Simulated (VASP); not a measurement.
# Mn (Fd-3m) in VASP: notebook

The runs below take Mn through single point, with PBE.

Program: VASP 6.6.1. These are calculated values, not measurements. Logs are shortened: lines on timing, memory, paths and dates and some standing lists are left out, and cuts for length are marked.

### Step 1. The cell of the first run

Symmetry: Fd-3m, No. 227, cubic system. The conventional cell has a = 4.885 Å, b = 4.885 Å, c = 4.885 Å, α = 90.00°, β = 90.00°, γ = 90.00°. Within 2.8 Å of Mn (site symmetry -43m) lie 4 Mn at 2.12 Å.

This isn't the form of Mn at room conditions, which is a 58-atom cubic cell.

### Step 2. Single point, PBE (14.57 Å³/atom)

INCAR reads:

```
  PREC = Accurate
  ENCUT = 520
  EDIFF = 1E-7
  ISMEAR = -1
  SIGMA = 0.1
  LREAL = False
  LASPH = True
  NELM = 80
  ALGO = Normal
  ISIF = 2
  LWAVE = False
  LCHARG = False
  GGA = PE
  NBANDS = 20
```

KPOINTS reads:

```
Automatic mesh
0
Gamma
  18 18 18
```

POSCAR reads:

```
Mn
1.0
    0.0000000000      2.4426911866      2.4426911866
    2.4426911866      0.0000000000      2.4426911866
    2.4426911866      2.4426911866      0.0000000000
Mn
2
Direct
    0.1250000000      0.1250000000      0.1250000000
    0.8750000000      0.8750000000      0.8750000000
```

Potentials or basis: VASP PAW PBE potentials, release 64 (Mn_pv).

On the command line:

```console
$ cat potpaw_PBE.64/Mn_pv/POTCAR > POTCAR
$ mpirun -np 1 vasp_std > vasp.out
```

OUTCAR:

```text
PREC = Accurate
   ENCUT = 520
   EDIFF = 1E-7
   ISMEAR = -1
   LREAL = False
   LASPH = True
   NELM = 80
   ISIF = 2
   GGA = PE

 ion  position               nearest neighbor table
   1  0.125  0.125  0.125-   2 2.12   2 2.12   2 2.12   2 2.12
   2  0.875  0.875  0.875-   1 2.12   1 2.12   1 2.12   1 2.12

  LATTYP: Found a face centered cubic cell.
 ALAT       =     4.8853823732

  Lattice vectors:

 A1 = (   0.0000000000,   2.4426911866,   2.4426911866)
 A2 = (   2.4426911866,   0.0000000000,   2.4426911866)
 A3 = (   2.4426911866,   2.4426911866,   0.0000000000)

Analysis of symmetry for initial positions (statically):
=====================================================================
 Subroutine PRICEL returns:
 Original cell was already a primitive cell.

 Routine SETGRP: Setting up the symmetry group for a
 face centered cubic supercell.

 Subroutine GETGRP returns: Found 48 space group operations
 (whereof 12 operations were pure point group operations)
 out of a pool of 48 trial point group operations.

The static configuration has the point symmetry D_3d.
 The point group associated with its full space group is O_h .

Analysis of symmetry for dynamics (positions and initial velocities):
=====================================================================
 Subroutine PRICEL returns:
 Original cell was already a primitive cell.

 Routine SETGRP: Setting up the symmetry group for a
 face centered cubic supercell.

 Subroutine GETGRP returns: Found 48 space group operations
 (whereof 12 operations were pure point group operations)
 out of a pool of 48 trial point group operations.

The dynamic configuration has the point symmetry D_3d.
 The point group associated with its full space group is O_h .

 Subroutine INISYM returns: Found 48 space group operations
 (whereof 12 operations are pure point group operations),
 and found     1 'primitive' translations

----------------------------------------------------------------------------------------

                                     Primitive cell

  volume of cell :      29.1498

  direct lattice vectors                    reciprocal lattice vectors
     0.000000000  2.442691187  2.442691187    -0.204692268  0.204692268  0.204692268
     2.442691187  0.000000000  2.442691187     0.204692268 -0.204692268  0.204692268
     2.442691187  2.442691187  0.000000000     0.204692268  0.204692268 -0.204692268

  length of vectors
     3.454487005  3.454487005  3.454487005     0.354537409  0.354537409  0.354537409

  position of ions in fractional coordinates (direct lattice)
     0.125000000  0.125000000  0.125000000
     0.875000000  0.875000000  0.875000000

  ion indices of the primitive-cell ions
   primitive index   ion index
                 1           1
                 2           2

----------------------------------------------------------------------------------------

 KPOINTS: Automatic mesh

Automatic generation of k-mesh.
 Grid dimensions read from file:
 generate k-points for:   18   18   18

 Generating k-lattice:

  Cartesian coordinates                     Fractional coordinates (reciprocal lattice)
    -0.011371793  0.011371793  0.011371793     0.055555556  0.000000000  0.000000000
     0.011371793 -0.011371793  0.011371793     0.000000000  0.055555556  0.000000000
     0.011371793  0.011371793 -0.011371793     0.000000000  0.000000000  0.055555556

  Length of vectors
     0.019696523  0.019696523  0.019696523

  Shift w.r.t. Gamma in fractional coordinates (k-lattice)
     0.000000000  0.000000000  0.000000000

 Subroutine IBZKPT returns following result:
 ===========================================

 Found    195 irreducible k-points:

 Following reciprocal coordinates:
            Coordinates               Weight
  0.000000  0.000000  0.000000      1.000000
  0.055556  0.000000  0.000000      8.000000
  0.111111  0.000000  0.000000      8.000000
  0.166667  0.000000  0.000000      8.000000
  0.222222  0.000000  0.000000      8.000000
  0.277778  0.000000  0.000000      8.000000
[... 16 lines left out ...]
 -0.277778  0.055556  0.000000     24.000000
 -0.222222  0.055556  0.000000     24.000000
 [... further k-points ...]
   k-points           NKPTS =    195   k-points in BZ     NKDIM =    195   number of bands    NBANDS=     20
   number of dos      NEDOS =    301   number of ions     NIONS =      2
   total plane-waves  NPLWV =  21952
   dimension x,y,z NGX =    28 NGY =   28 NGZ =   28
   dimension x,y,z NGXF=    56 NGYF=   56 NGZF=   56
   ions per type =               2
   NGX,Y,Z   is equivalent  to a cutoff of  13.47, 13.47, 13.47 a.u.
   NGXF,Y,Z  is equivalent  to a cutoff of  26.95, 26.95, 26.95 a.u.
 SYSTEM =  unknown system
   PREC   = accura    normal or accurate (medium, high low for compatibility)
   ISTART =      0    job   : 0-new  1-cont  2-samecut
   ICHARG =      2    charge: 1-file 2-atom 10-const
   ISPIN  =      1    spin polarized calculation?
   LNONCOLLINEAR =      F non collinear calculations
   LSORBIT =      F    spin-orbit coupling
   LASPH  =      T    aspherical Exc in radial PAW
   ENCUT  =  520.0 eV  38.22 Ry    6.18 a.u.   6.42  6.42  6.42*2*pi/ulx,y,z
   NELM   =     80;   NELMIN=  2; NELMDL= -5     # of ELM steps
   EDIFF  = 0.1E-06   stopping-criterion for ELM
   LREAL  =      F    real-space projection
   EDIFFG = 0.1E-05   stopping-criterion for IOM
   NSW    =      0    number of steps for IOM
   IBRION =     -1    ionic relax: 0-MD 1-quasi-New 2-CG
   NFREE  =      0    steps in history (QN), initial steepest desc. (CG)
   ISIF   =      2    stress and relaxation
   ISYM   =      2    0-nonsym 1-usesym 2-fastsym
   POTIM  = 0.5000    time-step for ionic-motion
   TEBEG  =    0.0;   TEEND  =   0.0 temperature during run
   PSTRESS=    0.0 pullay stress
   NELECT =      26.0000    total number of electrons
   NUPDOWN=      -1.0000    fix difference up-down
   EMIN   =  10.00;   EMAX   =-10.00  energy-range for DOS
   EFERMI =   0.00;   METHOD = LEGACY
   ISMEAR =    -1;   SIGMA  =   0.10  broadening in eV -4-tet -1-fermi 0-gaus
   EFERMI_NEDOS =   21; number of points for ismear=-14 and -15
   IALGO  =     38    algorithm
   IMIX   =      4    mixing-type and parameters
     AMIX     =   0.40;   BMIX     =  1.00
     AMIX_MAG =   1.60;   BMIX_MAG =  1.00
  volume/ion in A,a.u.               =      14.57        98.36
  Fermi-wavevector in a.u.,A,eV,Ry     =   1.575871  2.977965 33.788300  2.483370
  Thomas-Fermi vector in A             =   2.676790
   LORBIT       =      0    0 simple, 1 ext, 2 COOP (PROOUT), +10 PAW based schemes
   GGA     = PE    functional components
   LHFCALC =     F    Hartree Fock is set to
   AEXX    =    0.0000 exact exchange contribution
   IVDW    =     0    specifies the selected vdW correction
   LEPSILON=     F    determine dielectric tensor
   LRPA    =     F    only Hartree local field effects (RPA)
 non-spin polarized calculation
  energy-cutoff  :      520.00
  volume of cell :       29.15
 maximum number of plane-waves:       801
 NGX is ok and might be reduce to    28
   NGX = 13   NGY = 13   NGZ = 13

 number of electron      26.0000003 magnetization

 Free energy of the ion-electron system (eV)
  ---------------------------------------------------
  ext. energy  EPLUGINS =         0.00000000
  ---------------------------------------------------
  free energy    TOTEN  =       -15.18079008 eV

  energy without entropy =      -15.11656598  energy(sigma->0) =      -15.14867803

 E-fermi :   6.4999     XC(G=0): -11.9057

 val. band max:        6.4895480116   @ k =  -0.3889   0.3889   0.0000
 cond. band min:       6.5158943031   @ k =  -0.4444   0.5000   0.0556
 fundamental gap:      0.0263462915
 Fermi energy:         6.4998916030

 k-point     1 :       0.0000    0.0000    0.0000
  band No.  band energies     occupation
      1     -41.4435      2.00000
      2     -41.4435      2.00000
      3     -41.4435      2.00000
      4     -40.6477      2.00000
      5     -40.6477      2.00000
      6     -40.6477      2.00000
[... 12 lines left out ...]
     19      21.3637      0.00000
     20      21.3637      0.00000

 k-point     2 :       0.0556    0.0000    0.0000
  band No.  band energies     occupation
      1     -41.4467      2.00000
      2     -41.4467      2.00000
      3     -41.4435      2.00000
      4     -40.6484      2.00000
      5     -40.6445      2.00000
      6     -40.6445      2.00000
[... 12 lines left out ...]
     19      20.9099      0.00000
     20      20.9099      0.00000

 k-point     3 :       0.1111    0.0000    0.0000
  band No.  band energies     occupation
      1     -41.4557      2.00000
      2     -41.4557      2.00000
      3     -41.4436      2.00000
      4     -40.6503      2.00000
      5     -40.6354      2.00000
      6     -40.6354      2.00000
[... 12 lines left out ...]
     19      20.3421      0.00000
     20      20.3421      0.00000

 k-point     4 :       0.1667    0.0000    0.0000
  band No.  band energies     occupation
      1     -41.4692      2.00000
      2     -41.4692      2.00000
      3     -41.4437      2.00000
      4     -40.6530      2.00000
      5     -40.6219      2.00000
      6     -40.6219      2.00000
[... 12 lines left out ...]
     19      19.8178      0.00000
     20      19.8178      0.00000

 k-point     5 :       0.2222    0.0000    0.0000
  band No.  band energies     occupation
      1     -41.4851      2.00000
      2     -41.4851      2.00000
      3     -41.4442      2.00000
      4     -40.6561      2.00000
      5     -40.6058      2.00000
      6     -40.6058      2.00000
[... 12 lines left out ...]
     19      19.3458      0.00000
     20      19.3458      0.00000
[... 353 lines left out ...]
      6     -40.5434      2.00000
[... 12 lines left out ...]
     19      17.3920      0.00000
     20      18.4039      0.00000

 k-point    22 :      -0.3333    0.0556    0.0000
  band No.  band energies     occupation
      1     -41.5404      2.00000
      2     -41.5179      2.00000
      3     -41.4283      2.00000
      4     -40.6778      2.00000
      5     -40.5726      2.00000
      6     -40.5528      2.00000
[... 12 lines left out ...]
     19      17.4612      0.00000
     20      18.9111      0.00000

 k-point    23 :      -0.2778    0.0556    0.0000
  band No.  band energies     occupation
      1     -41.5264      2.00000
      2     -41.5028      2.00000
      3     -41.4298      2.00000
      4     -40.6736      2.00000
      5     -40.5878      2.00000
      6     -40.5665      2.00000
[... 12 lines left out ...]
     19      17.6558      0.00000
     20      19.4877      0.00000

 k-point    24 :      -0.2222    0.0556    0.0000
  band No.  band energies     occupation
      1     -41.5092      2.00000
      2     -41.4864      2.00000
      3     -41.4319      2.00000
      4     -40.6686      2.00000
      5     -40.6043      2.00000
      6     -40.5831      2.00000
[... 12 lines left out ...]
     19      17.9596      0.00000
     20      20.1139      0.00000

 [... further k-points ...]

------------------------ aborting loop because EDIFF is reached ----------------------------------------

  FORCE on cell =-STRESS in cart. coord.  units (eV):
  Direction    XX          YY          ZZ          XY          YZ          ZX
  --------------------------------------------------------------------------------------
  -------------------------------------------------------------------------------------
  Total        1.2919304      1.2919304      1.2919304      0.0000000     -0.0000000      0.0000000
  in kB       71.0090992     71.0090992     71.0090992      0.0000000     -0.0000000      0.0000000
  external PRESSURE =      71.0090992 kB  Pullay stress =       0.0000000 kB

 VOLUME and BASIS-vectors are now :
 -----------------------------------------------------------------------------
  energy-cutoff  :      520.00
  volume of cell :       29.15
      direct lattice vectors                 reciprocal lattice vectors
     0.000000000  2.442691187  2.442691187    -0.204692268  0.204692268  0.204692268
     2.442691187  0.000000000  2.442691187     0.204692268 -0.204692268  0.204692268
     2.442691187  2.442691187  0.000000000     0.204692268  0.204692268 -0.204692268

 POSITION                                       TOTAL-FORCE (eV/Angst)
 -----------------------------------------------------------------------------------
      0.61067      0.61067      0.61067        -0.000000      0.000000     -0.000000
      4.27471      4.27471      4.27471         0.000000     -0.000000      0.000000
 -----------------------------------------------------------------------------------
    total drift:                                0.000000     -0.000000     -0.000000

  FREE ENERGIE OF THE ION-ELECTRON SYSTEM (eV)
  ---------------------------------------------------
  free  energy   TOTEN  =       -15.1807900797 eV

  energy  without entropy=      -15.1165659791  energy(sigma->0) =      -15.14867803
```

It took 72 s on 1 thread of Intel Xeon Platinum 8488C (Sapphire Rapids), shared host; peak memory 0.22 GiB.

Results:

| Property | Result |
| --- | --- |
| Free energy | -15.1808 eV |
| Pressure | 7.1 GPa |
| Band gap on the k mesh | zero (bands 13 and 14 overlap by 0.71 eV) |

Caveat: the cell stands under pressure; the run has no spin polarisation.

### Step 3. Single point, PBE

This run uses another cell than the first one, of 15.18 Å³/atom.

INCAR reads:

```
SYSTEM = Mn
PREC = Accurate
ENCUT = 520
EDIFF = 1E-6
ISMEAR = -1
SIGMA = 0.1
LREAL = .False.
LASPH = .True.
NELM = 60
ALGO = Normal
ISIF = 2
LWAVE = .False.
LCHARG = .False.
GGA = PE
NBANDS = 20
```

KPOINTS reads:

```
regular mesh
0
Gamma
  18 18 18
  0 0 0
```

POSCAR reads:

```
Mn
1.0
    0.0000000000      2.4761568683      2.4761568683
    2.4761568683      0.0000000000      2.4761568683
    2.4761568683      2.4761568683      0.0000000000
Mn
2
Direct
    0.1250000000      0.1250000000      0.1250000000
    0.8750000000      0.8750000000      0.8750000000
```

Potentials or basis: VASP PAW PBE potentials, release 64 (Mn_pv).

On the command line:

```console
$ cat potpaw_PBE.64/Mn_pv/POTCAR > POTCAR
$ mpirun -np 1 vasp_std > vasp.out
```

It took 63 s on 1 thread of Intel Xeon Platinum 8488C (Sapphire Rapids), shared host; peak memory 0.22 GiB.

It converged, with:

```
Free energy            : -15.2092 eV
Pressure               : 0.5 GPa
Band gap on the k mesh : zero (bands 13 and 14 overlap by 0.69 eV)
```

Levels at points of the mesh, in eV from the Fermi level:
| k point | band 9 | band 10 | band 11 | band 12 | band 13 | band 14 | band 15 | band 16 | band 17 | band 18 |
| --- | --- | --- | --- | --- | --- | --- | --- | --- | --- | --- |
| (0.00, 0.00, 0.00) | -2.10 | -1.70 | -1.70 | -1.70 | 0.42 | 0.42 | 0.42 | 2.25 | 2.25 | 14.48 |
| (0.50, 0.00, 0.00) | -1.97 | -1.97 | -1.73 | -1.73 | -0.47 | 1.06 | 1.06 | 1.95 | 1.95 | 3.38 |
| (0.50, 0.50, 0.00) | -1.65 | -1.65 | -0.62 | -0.62 | 0.06 | 0.06 | 2.17 | 2.17 | 3.53 | 3.53 |

Caveat: the run has no spin polarisation. Spin polarisation is off, so any magnetic state and its effect on volume and gap are missing.

### Step 4. Single point, PBE (15.18 Å³/atom)

This run uses another cell than the first one, of 15.18 Å³/atom.

INCAR reads:

```
ALGO     = Normal         # electronic algorithm
EDIFF    = 1E-6           # SCF threshold, eV
ENCUT    = 520            # plane-wave cutoff, eV
GGA      = PE             # functional
ISIF     = 2              # what is computed and relaxed
ISMEAR   = -1             # smearing method
LASPH    = T              # aspherical terms in the spheres
LCHARG   = F              # write CHGCAR
LREAL    = F              # projectors in reciprocal space
LWAVE    = F              # write WAVECAR
NBANDS   = 20             # bands
NELM     = 80             # most SCF steps
PREC     = Accurate       # precision mode
SIGMA    = 0.1            # smearing width, eV
```

KPOINTS reads:

```
k-points
0
Gamma
  18 18 18
```

POSCAR is that of step 3.

On the command line:

```console
$ cat potpaw_PBE.64/Mn_pv/POTCAR > POTCAR
$ mpirun -np 1 vasp_std > vasp.out
```

It took 71 s on 1 thread of Intel Xeon Platinum 8488C (Sapphire Rapids), shared host; peak memory 0.22 GiB.

It converged, with:

- Free energy: -15.2092 eV
- Pressure: 0.5 GPa
- Band gap on the k mesh: zero (bands 13 and 14 overlap by 0.69 eV)

Levels at points of the mesh, in eV from the Fermi level:
```csv
k point,band 11,band 12,band 13,band 14,band 15,band 16
"(0.00, 0.00, 0.00)",-1.70,-1.70,0.42,0.42,0.42,2.25
"(0.50, 0.00, 0.00)",-1.73,-1.73,-0.47,1.06,1.06,1.95
"(0.50, 0.50, 0.00)",-0.62,-0.62,0.06,0.06,2.17,2.17
```

Caveat: the run has no spin polarisation.

(Continued in part 2 of 2.)

The gap in the log of VASP goes by the Fermi energy; the results here count the filled bands.